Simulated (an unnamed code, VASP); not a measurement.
# Two plane-wave programs on Au

INCAR

```
  PREC = Accurate
  ENCUT = 520
  EDIFF = 1E-7
  ISMEAR = 0
  SIGMA = 0.15
  LREAL = False
  LASPH = True
  NELM = 80
  ALGO = Fast
  ISIF = 2
  LWAVE = False
  LCHARG = True
  GGA = PE
  LELF = True
  LVHAR = True
  NBANDS = 12
```

The input KPOINTS:

```
Automatic mesh
0
Gamma
  22 22 22
```

File POSCAR:

```
Au
1.0
    0.0000000000      2.0735240303      1.9905830691
    2.0735240303      0.0000000000      1.9905830691
    2.0735240303      2.0735240303      0.0000000000
Au
1
Direct
    0.0000000000      0.0000000000      0.0000000000
```

Input for the unnamed code:

```yaml
crystal:
  lattice:
    - [0.0, 2.0735240303, 1.9905830691]
    - [2.0735240303, 0.0, 1.9905830691]
    - [2.0735240303, 2.0735240303, 0.0]
  atoms:
    - { symbol: Au, position: [0.0, 0.0, 0.0] }
basis:
  ecutwfc: 420
kpoints:
  mp_grid: { grid: [22, 22, 22] }
hamiltonian:
  xc: pbe
scf:
  occupations: { method: gaussian, width: 0.15 }
output:
  forces: true
  stress: true
  eigenvalues: true
  write_density: true
  write_potential: true
  elf: true
  volumetric_format: npy
```

Alike in both runs: task single point; functional PBE; k mesh 22 × 22 × 22; occupations gaussian, width 0.15 eV; no spin polarisation.

```csv
,VASP,unnamed code
version,VASP 6.6.1,unnamed code
potentials or method,"VASP PAW PBE potentials, release 64 (Au)","scalar-relativistic, plane waves, PAW"
plane-wave cutoff (eV),520,420
valence electrons in the cell,11,19
```

The unnamed code gave:

| Quantity | Value |
| --- | --- |
| gap on the k mesh at the Fermi level (eV) | none |
| pressure (GPa) | 7.9 |
| traceless stress, the component that is largest in VASP (GPa) | 0.78 |

**Question.** Which values does VASP return?

**Answer.** gap on the k mesh at the Fermi level (eV): none; pressure (GPa): 7.6; traceless stress, the component that is largest in VASP (GPa): 0.79.

A gap of «none» marks a metal or a gap that the smearing closes. The functional is the same, so the differences come from potentials, cutoffs and numerics. VASP's potentials hold 11 valence electrons a cell and the unnamed code's 19, so a difference there can come from the potentials and not from the codes.

Neither program's run includes spin-orbit coupling.

Cost of the runs:

|  | unnamed code | VASP |
| --- | --- | --- |
| wall time | 14 s | not given |
| run on | 1 thread | 1 core |
| processor | Arm Neoverse V1 | Intel Xeon 6975P-C (Granite Rapids) |
| launch command | `dft run input.yaml --threads 1 --pin off --max-ram 2560MiB --backend cpu --events-out ev --progress --plain --runs-dir out` | `mpirun -np 1 vasp_std > vasp.out` |

Each run was timed once on a host shared with other jobs, which can slow it. A time includes anything else that the run computed. The unnamed code was a development build.
